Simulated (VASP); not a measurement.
# Al9O in VASP: notebook, part 2 of 2

VASP 6.6.1.

**4. Relaxation of the atoms, PBE**

The input, INCAR:

```
SYSTEM = Al9O
  ALGO = Normal
  DIPOL = 0.5 0.5 0.330
  EDIFF = 1E-7
  EDIFFG = -0.025
  ENCUT = 520
  GGA = PE
  GGA_COMPAT = .FALSE.
  IBRION = 2
  IDIPOL = 3
  ISIF = 2
  ISMEAR = 0
  LASPH = .TRUE.
  LCHARG = .FALSE.
  LDIPOL = .TRUE.
  LREAL = .FALSE.
  LWAVE = .FALSE.
  NELM = 120
  NELMDL = -8
  NELMIN = 4
  NSW = 36
  PREC = Accurate
  SIGMA = 0.1
```

The input, KPOINTS:

```
k-points
0
G
  9 3 1
  0 0 0
```

The input, POSCAR:

```
Al9O
1.0
    2.8535431553      0.0000000000      0.0000000000
   -1.4267715776      9.7014842380      0.0000000000
    0.0000000000      0.0000000000     20.2903703519
Al O
9 1
Selective dynamics
Direct
    0.5324432082      0.0648864163      0.1971378506  F F F
    0.6709612116      0.3419224231      0.2462112388  F F F
    0.2986648122      0.5973296244      0.2560259164  F F F
    0.9263684129      0.8527368258      0.2658405940  F F F
    0.0639544186      0.1277109169      0.3154271774  F F F
    0.1995835202      0.4042231294      0.3707799915  F F F
    0.8288001075      0.6596656514      0.3785021758  F F F
    0.4526153831      0.9110819252      0.3874246337  F F F
    0.5924854486      0.1814072004      0.4332286794  F F F
    0.8424854486      0.9314072004      0.4494165110  F F T
```

Potentials or basis: VASP PAW PBE potentials, release 64 (Al, O).

The run is started by

```console
$ cat potpaw_PBE.64/Al/POTCAR potpaw_PBE.64/O/POTCAR > POTCAR
$ mpirun -np 1 vasp_std > vasp.out
```

OUTCAR:

```text
SYSTEM = Al9O
   EDIFF = 1E-7
   EDIFFG = -0.025
   ENCUT = 520
   GGA = PE
   IBRION = 2
   ISIF = 2
   ISMEAR = 0
   LASPH = .TRUE.
   LREAL = .FALSE.
   NELM = 120
   NELMDL = -8
   NELMIN = 4
   NSW = 36
   PREC = Accurate

 ion  position               nearest neighbor table
   1  0.532  0.065  0.197-   5 2.86   5 2.86   4 2.87   4 2.87   2 2.87
   2  0.671  0.342  0.246-   3 2.87   3 2.87   1 2.87   5 2.89   5 2.89   6 2.96   6 2.97
   3  0.299  0.597  0.256-   2 2.87   2 2.87   4 2.87   4 2.87   7 2.93   7 2.93   6 2.99
   4  0.926  0.853  0.266-   5 2.85   1 2.87   1 2.87   3 2.87   3 2.87   8 2.90   8 2.91   7 2.96

   5  0.064  0.128  0.315-   9 2.83   9 2.83   4 2.85   1 2.86   1 2.86   2 2.89   2 2.89   6 2.91
                             8 2.93   8 2.93
   6  0.200  0.404  0.371-   7 2.86   7 2.87   9 2.88   9 2.89   5 2.91   2 2.96   2 2.97   3 2.99

   7  0.829  0.660  0.379-   8 2.83   8 2.83   6 2.86   6 2.87   3 2.93   3 2.93   4 2.96
   8  0.453  0.911  0.387-  10 1.67  10 2.18   9 2.78   7 2.83   7 2.83   4 2.90   4 2.91   5 2.93
[... 646 lines left out ...]

------------------------ aborting loop because EDIFF is reached ----------------------------------------

 vacuum level on the upper side and lower side of the slab       (xc-potential included)         0.317        -0.416

  FORCE on cell =-STRESS in cart. coord.  units (eV):
  Direction    XX          YY          ZZ          XY          YZ          ZX
  --------------------------------------------------------------------------------------
  -------------------------------------------------------------------------------------
  Total       -7.2205452     -4.1711697      1.2625113      2.0178630      0.7266612      2.9920992
  in kB      -20.5952929    -11.8975034      3.6010839      5.7555875      2.0726689      8.5344192
  external PRESSURE =      -9.6305708 kB  Pullay stress =       0.0000000 kB

 VOLUME and BASIS-vectors are now :
 -----------------------------------------------------------------------------
  energy-cutoff  :      520.00
  volume of cell :      561.71
      direct lattice vectors                 reciprocal lattice vectors
     2.853543155  0.000000000  0.000000000     0.350441520  0.051538506  0.000000000
    -1.426771578  9.701484238  0.000000000     0.000000000  0.103077011  0.000000000
     0.000000000  0.000000000 20.290370352     0.000000000  0.000000000  0.049284463

 POSITION                                       TOTAL-FORCE (eV/Angst)
 -----------------------------------------------------------------------------------
      1.42677      0.62949      4.00000         0.018130      0.112756     -0.097398
      1.42677      3.31715      4.99572        -0.035077      0.128574     -0.056967
      0.00000      5.79498      5.19486        -0.017979     -0.165635     -0.021001
      1.42677      8.27281      5.39400         0.069913     -0.161111     -0.073565
      0.00028      1.23899      6.40013         0.088927      0.006459     -0.095449
     -0.00721      3.92156      7.52326        -0.003320      0.337487     -0.058203
      1.42382      6.39974      7.67995        -0.002226     -0.388081     -0.096730
     -0.00835      8.83885      7.86099        -2.747940     -0.428593      0.132986
      1.43186      1.75992      8.79037         0.239573     -0.142674      0.379154
      1.07516      9.03603      9.11274         2.389999      0.700818     -0.012827
 -----------------------------------------------------------------------------------
    total drift:                               -0.000073     -0.000014      0.000583

  FREE ENERGIE OF THE ION-ELECTRON SYSTEM (eV)
  ---------------------------------------------------
  free  energy   TOTEN  =       -38.1465199259 eV

  energy  without entropy=      -38.1363771289  energy(sigma->0) =      -38.14144853

 reached required accuracy - stopping structural energy minimisation

 vacuum level on the upper side and lower side of the slab         3.827         3.073
```

CONTCAR:

```text
Al9O
   1.00000000000000
     2.8535431553000001    0.0000000000000000    0.0000000000000000
    -1.4267715776000001    9.7014842380000008    0.0000000000000000
     0.0000000000000000    0.0000000000000000   20.2903703518999983
  Al              O
     9     1
Selective dynamics
Direct
     0.5324432082000001    0.0648864162999985    0.1971378506000008   F   F   F
     0.6709612116000017    0.3419224231000015    0.2462112388000008   F   F   F
     0.2986648122000020    0.5973296243999968    0.2560259163999987   F   F   F
     0.9263684128999969    0.8527368258000010    0.2658405939999966   F   F   F
     0.0639544185999981    0.1277109168999999    0.3154271773999966   F   F   F
     0.1995835202000009    0.4042231294000018    0.3707799915000010   F   F   F
     0.8288001075000011    0.6596656513999974    0.3785021758000013   F   F   F
     0.4526153831000030    0.9110819252000013    0.3874246337000002   F   F   F
     0.5924854486000015    0.1814072004000025    0.4332286794000026   F   F   F
     0.8424854486000015    0.9314072004000025    0.4491163254477188   F   F   T

  0.00000000E+00  0.00000000E+00  0.00000000E+00
  0.00000000E+00  0.00000000E+00  0.00000000E+00
  0.00000000E+00  0.00000000E+00  0.00000000E+00
  0.00000000E+00  0.00000000E+00  0.00000000E+00
  0.00000000E+00  0.00000000E+00  0.00000000E+00
  0.00000000E+00  0.00000000E+00  0.00000000E+00
  0.00000000E+00  0.00000000E+00  0.00000000E+00
  0.00000000E+00  0.00000000E+00  0.00000000E+00
  0.00000000E+00  0.00000000E+00  0.00000000E+00
  0.00000000E+00  0.00000000E+00  0.00000000E+00
```

Run time: 18 min. Hardware: 1 thread of Oxide Virtual Turin-like, shared host; peak memory 0.71 GiB.

What came out:

```yaml
Free_energy: -38.1465 eV
Energy_gained_by_relaxing: 0.0 meV/atom
Ionic_steps: 2
Band_gap_on_the_k_mesh: zero (an odd number of electrons rules out a gap without spin polarisation)
```

The path:
| step | energy change (eV) | largest force on free atoms (eV/Å) | pressure (GPa) |
| --- | --- | --- | --- |
| 1 | 0.0000 | 0.1263 | -0.99 |
| 2 | -0.0004 | 0.0128 | -0.96 |

Final structure:
```xyz
10
Lattice="2.8535 0.0000 0.0000 -1.4268 9.7015 0.0000 0.0000 0.0000 20.2904" Properties=species:S:1:pos:R:3 pbc="T T T"
Al    1.4268    0.6295    4.0000
Al    1.4268    3.3172    4.9957
Al    0.0000    5.7950    5.1949
Al    1.4268    8.2728    5.3940
Al    0.0003    1.2390    6.4001
Al   -0.0072    3.9216    7.5233
Al    1.4238    6.3997    7.6799
Al   -0.0083    8.8388    7.8610
Al    1.4319    1.7599    8.7904
O     1.0752    9.0360    9.1127
```

Levels at points of the mesh, in eV from the Fermi level:
```
           k point  band 13  band 14  band 15  band 16  band 17  band 18  band 19  band 20
(0.00, 0.00, 0.00)    -2.15    -1.92    -1.61    -1.20    -0.26     0.34     1.61     2.23
```

**5. Summary**

| cell | gap on the mesh (eV) |
| --- | --- |
| atoms relaxed, atomic positions A | none |
| atoms relaxed, atomic positions B | none |
| atoms relaxed, atomic positions C | none |

Alike in all rows: task relaxation of the atoms; level PBE; potentials or basis VASP PAW PBE potentials, release 64 (Al, O); no spin polarisation; k mesh 9 × 3 × 1; cutoff (eV) 520; smearing gaussian 0.1 eV.

Absolute energies hang on the potentials; compare differences alone.
